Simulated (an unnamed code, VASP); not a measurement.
**BaLiMnF: VASP beside the unnamed code**

```
Ba Mn Li F
1.0
     4.10491    0.00000    0.00000
     0.00000    4.10491    0.00000
     0.00000    0.00000    9.53558
Ba Mn Li F
2 2 2 2
Direct
  0.25000 0.25000 0.32643
  0.75000 0.75000 0.67357
  0.25000 0.75000 0.00000
  0.75000 0.25000 0.00000
  0.75000 0.75000 0.14429
  0.25000 0.25000 0.85571
  0.25000 0.75000 0.50000
  0.75000 0.25000 0.50000
```

Alike in both runs: functional PBE; k mesh 4 × 4 × 2; occupations tetrahedron; no spin polarisation.

The unnamed code relaxed the structure, and its values are those at the end. VASP's run is a single point on that final structure, the one shown.

|  | VASP | unnamed code |
| --- | --- | --- |
| version | VASP 6.6.1 | unnamed code |
| potentials or method | VASP PAW PBE potentials, release 64 (Ba_sv, Mn_pv, Li_sv, F), cutoff 750 eV | PAW plane waves |
| valence electrons in the cell | 66 | 70 |

```csv
,VASP,unnamed code,unnamed code less VASP
gap on the k mesh at the Fermi level (eV),none,none,-
pressure (GPa),0.5,0.0,-0.57
rms of the force components (eV/Å),0.040,0.001,-0.0386
```

A gap of «none» marks a metal or a gap that the smearing closes. VASP's potentials hold 66 valence electrons a cell and the unnamed code's 70, so a difference there can come from the potentials and not from the codes. The unnamed code's warnings: band table not solved further, forces under tetrahedra, tetrahedron derivatives may miss energy slope.

The k mesh is coarse, so the values compare programs but aren't converged. Spin-orbit coupling is off throughout.

Cost of the runs:

|  | VASP | unnamed code |
| --- | --- | --- |
| wall time | not given | 76 s |
| run on | 1 core | 1 thread |
| processor | Intel Xeon 8259CL | Intel Xeon Platinum 8259CL (Skylake/Cascade Lake) |
| launch command | `mpirun -np 1 vasp_std > vasp.out` | `dft run input.yaml --threads 1 --pin off --max-ram 2560MiB --backend cpu --events-out ev --progress --plain --runs-dir out` |

Each time is that of a single run on a shared host, so it is rough. The unnamed code's time covers its whole relaxation, of 9 steps. The unnamed code was a development build. These times show the scale of the cost.
